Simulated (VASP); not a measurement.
# As (Pmmn) in VASP: relaxation of cell and atoms with PBE

Aim: the relaxation of cell and atoms of As with PBE.

All numbers are computed with VASP 6.6.1; they aren't measurements. Logs are shortened: lines on timing, memory, paths and dates and some standing lists are left out, and cuts for length are marked.

## 1. The cell of the first run

It takes space group Pmmn (No. 59, orthorhombic). The conventional cell has a = 3.325 Å, b = 3.343 Å, c = 4.125 Å, α = 90.00°, β = 90.00°, γ = 90.00°. Within 3.5 Å of As (site symmetry mm2) lie 8 As at 2.64 to 3.34 Å.

The cell was generated, and may not be a known phase.

## 2. Relaxation of cell and atoms, PBE

INCAR reads:

```
SYSTEM = As
PREC = Accurate
ENCUT = 600
EDIFF = 1E-6
ISMEAR = 0
SIGMA = 0.1
LREAL = .False.
LASPH = .True.
NELM = 80
ALGO = Normal
ISIF = 3
LWAVE = .False.
LCHARG = .False.
GGA = PE
IBRION = 2
NSW = 100
EDIFFG = -0.01
```

KPOINTS reads:

```
regular mesh
0
Gamma
  16 16 14
  0 0 0
```

POSCAR reads:

```
As
1.0
    3.3429705425      0.0000000000      0.0000000000
    0.0000000000      3.3247693812      0.0000000000
    0.0000000000      0.0000000000      4.1251462760
As
2
Direct
    0.0000000000      0.0000000000      0.6453001924
    0.5000000000      0.5000000000      0.3546998076
```

Potentials or basis: VASP PAW PBE potentials, release 64 (As).

On the command line:

```bash
> cat potpaw_PBE.64/As/POTCAR > POTCAR
> mpirun -np 1 vasp_std > vasp.out
```

OUTCAR:

```text
SYSTEM = As
   PREC = Accurate
   ENCUT = 600
   EDIFF = 1E-6
   ISMEAR = 0
   LREAL = .False.
   LASPH = .True.
   NELM = 80
   ISIF = 3
   GGA = PE
   IBRION = 2
   NSW = 100
   EDIFFG = -0.01

 ion  position               nearest neighbor table
   1  0.000  0.000  0.645-   2 2.64   2 2.64   2 2.64   2 2.64
   2  0.500  0.500  0.355-   1 2.64   1 2.64   1 2.64   1 2.64

  LATTYP: Found a simple orthorhombic cell.
 ALAT       =     3.3247693812
 B/A-ratio  =     1.0054744132
 C/A-ratio  =     1.2407315525

  Lattice vectors:

 A1 = (   0.0000000000,  -3.3247693812,   0.0000000000)
 A2 = (   3.3429705425,   0.0000000000,   0.0000000000)
 A3 = (   0.0000000000,   0.0000000000,   4.1251462760)

Analysis of symmetry for initial positions (statically):
=====================================================================
 Subroutine PRICEL returns:
 Original cell was already a primitive cell.

 Routine SETGRP: Setting up the symmetry group for a
 simple orthorhombic supercell.

 Subroutine GETGRP returns: Found  8 space group operations
 (whereof  4 operations were pure point group operations)
 out of a pool of  8 trial point group operations.

The static configuration has the point symmetry C_2v.
 The point group associated with its full space group is D_2h.

Analysis of symmetry for dynamics (positions and initial velocities):
=====================================================================
 Subroutine PRICEL returns:
 Original cell was already a primitive cell.

 Routine SETGRP: Setting up the symmetry group for a
 simple orthorhombic supercell.

 Subroutine GETGRP returns: Found  8 space group operations
 (whereof  4 operations were pure point group operations)
 out of a pool of  8 trial point group operations.

The dynamic configuration has the point symmetry C_2v.
 The point group associated with its full space group is D_2h.

 Subroutine INISYM returns: Found  8 space group operations
 (whereof  4 operations are pure point group operations),
 and found     1 'primitive' translations

----------------------------------------------------------------------------------------

                                     Primitive cell

  volume of cell :      45.8494

  direct lattice vectors                    reciprocal lattice vectors
     3.342970542  0.000000000  0.000000000     0.299135152  0.000000000  0.000000000
     0.000000000  3.324769381  0.000000000     0.000000000  0.300772741  0.000000000
     0.000000000  0.000000000  4.125146276     0.000000000  0.000000000  0.242415646

  length of vectors
     3.342970542  3.324769381  4.125146276     0.299135152  0.300772741  0.242415646

  position of ions in fractional coordinates (direct lattice)
     0.000000000  0.000000000  0.645300192
     0.500000000  0.500000000  0.354699808

  ion indices of the primitive-cell ions
   primitive index   ion index
                 1           1
                 2           2

----------------------------------------------------------------------------------------

 KPOINTS: regular mesh

Automatic generation of k-mesh.
 Grid dimensions read from file:
 generate k-points for:   16   16   14

 Generating k-lattice:

  Cartesian coordinates                     Fractional coordinates (reciprocal lattice)
     0.018695947  0.000000000  0.000000000     0.062500000  0.000000000  0.000000000
     0.000000000  0.018798296  0.000000000     0.000000000  0.062500000  0.000000000
     0.000000000  0.000000000  0.017315403     0.000000000  0.000000000  0.071428571

  Length of vectors
     0.018695947  0.018798296  0.017315403

  Shift w.r.t. Gamma in fractional coordinates (k-lattice)
     0.000000000  0.000000000  0.000000000

 Subroutine IBZKPT returns following result:
 ===========================================

 Found    648 irreducible k-points:

 Following reciprocal coordinates:
            Coordinates               Weight
  0.000000  0.000000  0.000000      1.000000
  0.062500  0.000000  0.000000      2.000000
  0.125000  0.000000  0.000000      2.000000
  0.187500  0.000000  0.000000      2.000000
  0.250000  0.000000  0.000000      2.000000
  0.312500  0.000000  0.000000      2.000000
[... 16 lines left out ...]
  0.250000  0.125000  0.000000      4.000000
  0.312500  0.125000  0.000000      4.000000
 [... further k-points ...]
   k-points           NKPTS =    648   k-points in BZ     NKDIM =    648   number of bands    NBANDS=      9
   number of dos      NEDOS =    301   number of ions     NIONS =      2
   total plane-waves  NPLWV =  28224
   dimension x,y,z NGX =    28 NGY =   28 NGZ =   36
   dimension x,y,z NGXF=    56 NGYF=   56 NGZF=   72
   ions per type =               2
   NGX,Y,Z   is equivalent  to a cutoff of  13.92, 14.00, 14.51 a.u.
   NGXF,Y,Z  is equivalent  to a cutoff of  27.85, 28.00, 29.02 a.u.
 SYSTEM =  As
   PREC   = accura    normal or accurate (medium, high low for compatibility)
   ISTART =      0    job   : 0-new  1-cont  2-samecut
   ICHARG =      2    charge: 1-file 2-atom 10-const
   ISPIN  =      1    spin polarized calculation?
   LNONCOLLINEAR =      F non collinear calculations
   LSORBIT =      F    spin-orbit coupling
   LASPH  =      T    aspherical Exc in radial PAW
   ENCUT  =  600.0 eV  44.10 Ry    6.64 a.u.   6.68  6.64  8.24*2*pi/ulx,y,z
   NELM   =     80;   NELMIN=  2; NELMDL= -5     # of ELM steps
   EDIFF  = 0.1E-05   stopping-criterion for ELM
   LREAL  =      F    real-space projection
   EDIFFG = -.1E-01   stopping-criterion for IOM
   NSW    =    100    number of steps for IOM
   IBRION =      2    ionic relax: 0-MD 1-quasi-New 2-CG
   NFREE  =      1    steps in history (QN), initial steepest desc. (CG)
   ISIF   =      3    stress and relaxation
   ISYM   =      2    0-nonsym 1-usesym 2-fastsym
   POTIM  = 0.5000    time-step for ionic-motion
   TEBEG  =    0.0;   TEEND  =   0.0 temperature during run
   PSTRESS=    0.0 pullay stress
   NELECT =      10.0000    total number of electrons
   NUPDOWN=      -1.0000    fix difference up-down
   EMIN   =  10.00;   EMAX   =-10.00  energy-range for DOS
   EFERMI =   0.00;   METHOD = LEGACY
   ISMEAR =     0;   SIGMA  =   0.10  broadening in eV -4-tet -1-fermi 0-gaus
   EFERMI_NEDOS =   21; number of points for ismear=-14 and -15
   IALGO  =     38    algorithm
   IMIX   =      4    mixing-type and parameters
     AMIX     =   0.40;   BMIX     =  1.00
     AMIX_MAG =   1.60;   BMIX_MAG =  1.00
  volume/ion in A,a.u.               =      22.92       154.70
  Fermi-wavevector in a.u.,A,eV,Ry     =   0.985440  1.862212 13.212519  0.971093
  Thomas-Fermi vector in A             =   2.116748
   LORBIT       =      0    0 simple, 1 ext, 2 COOP (PROOUT), +10 PAW based schemes
   GGA     = PE    functional components
   LHFCALC =     F    Hartree Fock is set to
   AEXX    =    0.0000 exact exchange contribution
   IVDW    =     0    specifies the selected vdW correction
   LEPSILON=     F    determine dielectric tensor
   LRPA    =     F    only Hartree local field effects (RPA)
 conjugate gradient relaxation of ions
 non-spin polarized calculation
 Gauss-broadening in eV      SIGMA  =   0.10
  energy-cutoff  :      600.00
  volume of cell :       45.85
 maximum number of plane-waves:      1552
 NGX is ok and might be reduce to    28

--------------------------------------- Ionic step        1  -------------------------------------------

 number of electron      10.0000000 magnetization

 Free energy of the ion-electron system (eV)
  ---------------------------------------------------
  ext. energy  EPLUGINS =         0.00000000
  ---------------------------------------------------
  free energy    TOTEN  =        -8.65151545 eV

  energy without entropy =       -8.64529460  energy(sigma->0) =       -8.64840503

------------------------ aborting loop because EDIFF is reached ----------------------------------------

  FORCE on cell =-STRESS in cart. coord.  units (eV):
  Direction    XX          YY          ZZ          XY          YZ          ZX
  --------------------------------------------------------------------------------------
  -------------------------------------------------------------------------------------
  Total        0.0056630      0.1258368      0.0992447      0.0000000      0.0000000      0.0000000
  in kB        0.1978910      4.3972871      3.4680420      0.0000000      0.0000000      0.0000000
  external PRESSURE =       2.6877400 kB  Pullay stress =       0.0000000 kB
[... 129 lines left out ...]
  energy  without entropy=       -8.6461458493  energy(sigma->0) =       -8.64921219

--------------------------------------- Ionic step        5  -------------------------------------------

 number of electron      10.0000001 magnetization

 Free energy of the ion-electron system (eV)
  ---------------------------------------------------
  ext. energy  EPLUGINS =         0.00000000
  ---------------------------------------------------
  free energy    TOTEN  =        -8.65238682 eV

  energy without entropy =       -8.64633861  energy(sigma->0) =       -8.64936272

 E-fermi :   4.2488     XC(G=0):  -9.6944

 val. band max:        4.2487107802   @ k =   0.0000   0.1875   0.3571
 cond. band min:       4.2496213343   @ k =   0.3750   0.0625   0.4286
 fundamental gap:      0.0009105541
 Fermi energy:         4.2487579031

 k-point     1 :       0.0000    0.0000    0.0000
  band No.  band energies     occupation
      1     -10.1029      2.00000
      2      -2.6542      2.00000
      3       2.2595      2.00000
      4       2.7636      2.00000
      5       2.8018      2.00000
      6       5.0038      0.00000
      7       8.9427      0.00000
      8      10.1159      0.00000
      9      10.1320      0.00000
[... 265 lines left out ...]
 k-point    24 :       0.3125    0.1250    0.0000
  band No.  band energies     occupation
      1      -8.6712      2.00000
      2      -4.5190      2.00000
      3       0.8611      2.00000
      4       2.9830      2.00000
      5       3.0573      2.00000
      6       5.5953      0.00000
      7       8.0058      0.00000
      8       8.0427      0.00000
      9      10.8776      0.00000

 [... further k-points ...]

------------------------ aborting loop because EDIFF is reached ----------------------------------------

  FORCE on cell =-STRESS in cart. coord.  units (eV):
  Direction    XX          YY          ZZ          XY          YZ          ZX
  --------------------------------------------------------------------------------------
  -------------------------------------------------------------------------------------
  Total        0.0169838     -0.0142054      0.0125360      0.0000000      0.0000000      0.0000000
  in kB        0.5925815     -0.4956410      0.4373942      0.0000000      0.0000000      0.0000000
  external PRESSURE =       0.1781116 kB  Pullay stress =       0.0000000 kB
[... 17 lines left out ...]
  FREE ENERGIE OF THE ION-ELECTRON SYSTEM (eV)
  ---------------------------------------------------
  free  energy   TOTEN  =        -8.6523868215 eV

  energy  without entropy=       -8.6463386127  energy(sigma->0) =       -8.64936272

 reached required accuracy - stopping structural energy minimisation
```

Run time: 5 min. Hardware: 1 thread of Intel Xeon Platinum 8488C (Sapphire Rapids), shared host; peak memory 0.43 GiB.

Results:

```yaml
Free_energy: -8.6524 eV
Relaxed_volume: 22.96 Å³/atom
Relaxed_cell: a = 3.326 Å, b = 3.332 Å, c = 4.143 Å, α = 90.00°, β = 90.00°, γ = 90.00°
Space_group_after_relaxing_to_0.1_Å: P4/nmm (No. 129)
Energy_gained_by_relaxing: 0.4 meV/atom
Ionic_steps: 5
Pressure_after_relaxing: 0.0 GPa
Largest_force_after_relaxing: 0.009 eV/Å
Band_gap_on_the_k_mesh: zero (bands 5 and 6 overlap by 3.64 eV)
```

Forces on the atoms (eV/Å):
```
As   0.000  0.000  0.009
As   0.000  0.000 -0.009
```

Step by step:
| step | energy change (eV) | largest force (eV/Å) | pressure (GPa) | volume (Å³) |
| --- | --- | --- | --- | --- |
| 1 | 0.0000 | 0.0733 | 0.27 | 45.85 |
| 2 | -0.0005 | 0.0128 | -0.20 | 46.10 |
| 3 | -0.0005 | 0.0184 | -0.16 | 46.08 |
| 4 | -0.0008 | 0.0138 | -0.08 | 46.01 |
| 5 | -0.0009 | 0.0088 | 0.02 | 45.92 |

Final structure:
```
CELL_PARAMETERS angstrom
3.32623 0.00000 0.00000
0.00000 3.33235 0.00000
0.00000 0.00000 4.14282
ATOMIC_POSITIONS crystal
As 0.00000 0.00000 0.64706
As 0.50000 0.50000 0.35294
```

Caveat: this functional lacks dispersion, which binds layers or chains, so the pressure and a relaxed spacing across them are unreliable.
